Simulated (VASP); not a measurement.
**C: single point with PBE**

The system is C.

```
CELL_PARAMETERS angstrom
2.50984 0.00000 0.00000
-1.25492 2.17359 0.00000
0.00000 0.00000 8.28025
ATOMIC_POSITIONS crystal
C 0.00000 0.00000 0.00081
C 0.33333 0.66667 0.24925
C 0.00000 0.00000 0.50081
C 0.66667 0.33333 0.74925
C 0.00000 0.00000 0.18669
C 0.33333 0.66667 0.43825
C 0.00000 0.00000 0.68669
C 0.66667 0.33333 0.93825
```

```yaml
Program: VASP 6.6.1
Task: single point
Functional: PBE
Potentials_or_basis: VASP PAW PBE potentials, release 64 (C)
Cutoff: 520 eV
k_mesh: 12 × 12 × 4
Occupations: fermi-dirac, width 0.02 eV
Spin: no spin polarisation
```

```
Pressure               : 4.9 GPa
Largest force          : 0.025 eV/Å
Band gap on the k mesh : 4.56 eV (least direct gap 5.32 eV)
```

Forces in eV/Å, atoms in the order of the input:
```
C    0.000  0.000 -0.011
C    0.000  0.000  0.025
C    0.000  0.000 -0.011
C    0.000  0.000  0.025
C    0.000  0.000  0.011
C    0.000  0.000 -0.025
C    0.000  0.000  0.011
C    0.000  0.000 -0.025
```

Stress tensor (GPa, compression positive):
```
5.01 0.00 0.00
0.00 5.01 0.00
0.00 0.00 4.58
```

Levels at points of the mesh, in eV from the valence-band top:
```tsv
k point	band 14	band 15	band 16	band 17	band 18	band 19
(0.00, 0.00, 0.00)	-0.22	0.00	0.00	5.32	5.32	5.48
(0.50, 0.00, 0.00)	-4.70	-3.69	-2.98	4.63	5.60	6.01
(0.00, 0.00, 0.50)	-0.65	-0.65	-0.65	6.09	6.09	6.09
(0.50, 0.00, 0.50)	-4.75	-3.68	-3.68	4.97	4.97	7.00
```

It took 47 s on 1 thread of Intel(R) Xeon(R) Platinum 8259CL CPU @ 2.50GHz (Skylake/Cascade Lake) (shared host), peak memory 0.18 GiB.

Caveat: the cell stands under pressure. A k mesh can miss the band edges.
